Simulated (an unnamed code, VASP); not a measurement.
Li4F in VASP and in the unnamed code

```
Li F
1.0
     3.33131    0.00000    0.00000
     0.00000    3.33131    0.00000
     0.00000    0.00000    4.71118
Li F
4 1
Cartesian
  1.6657 0.0000 1.1778
  0.0000 1.6657 3.5334
  1.6657 0.0000 3.5334
  0.0000 1.6657 1.1778
  0.0000 0.0000 0.0000
```

Change from the starting cell: ordered vacancies on the anion sites of antifluorite (P4/mmm, No. 123).

Alike in both runs: task relaxation of cell and atoms; functional PBE; k mesh 6 × 6 × 4; occupations gaussian, width 0.1 eV; no spin polarisation.

|  | VASP | unnamed code |
| --- | --- | --- |
| version | VASP 6.6.1 | unnamed code |
| potentials or method | VASP PAW PBE potentials, release 64 (Li_sv, F), cutoff 600 eV | scalar-relativistic, plane waves, PAW |
| valence electrons in the cell | 19 | 19 |

|  | VASP | unnamed code | unnamed code less VASP |
| --- | --- | --- | --- |
| gap on the k mesh at the Fermi level, each at its own relaxed structure (eV) | none | none | - |
| relaxed volume (Å³/atom) | 14.78 | 15.29 | +0.511 |
| relaxed length of the cell vector where the two differ most in proportion (Å) | 5.306 | 5.380 | +0.0735 |

A gap of «none» marks a metal or a gap that the smearing closes.

Noted on VASP's run: the cutoff is under 1.25 times that of the potentials, so the pressure is a little rough; the volume moved by over 15 %.

Time and hardware:

|  | VASP | unnamed code |
| --- | --- | --- |
| wall time | not given | 18 s |
| run on | 1 core | 1 thread |
| processor | AMD EPYC 9R45 (Zen 5) | Arm Neoverse V1 |
| launch command | `mpirun -np 1 vasp_std > vasp.out` | `dft run input.yaml --threads 1 --pin off --max-ram 2048MiB --backend cpu --events-out ev --progress --plain --runs-dir out` |

Each run was timed once on a host shared with other jobs, which can slow it. The unnamed code's time covers its whole relaxation, of 9 steps. The unnamed code was a development build. These times show the scale of the cost.
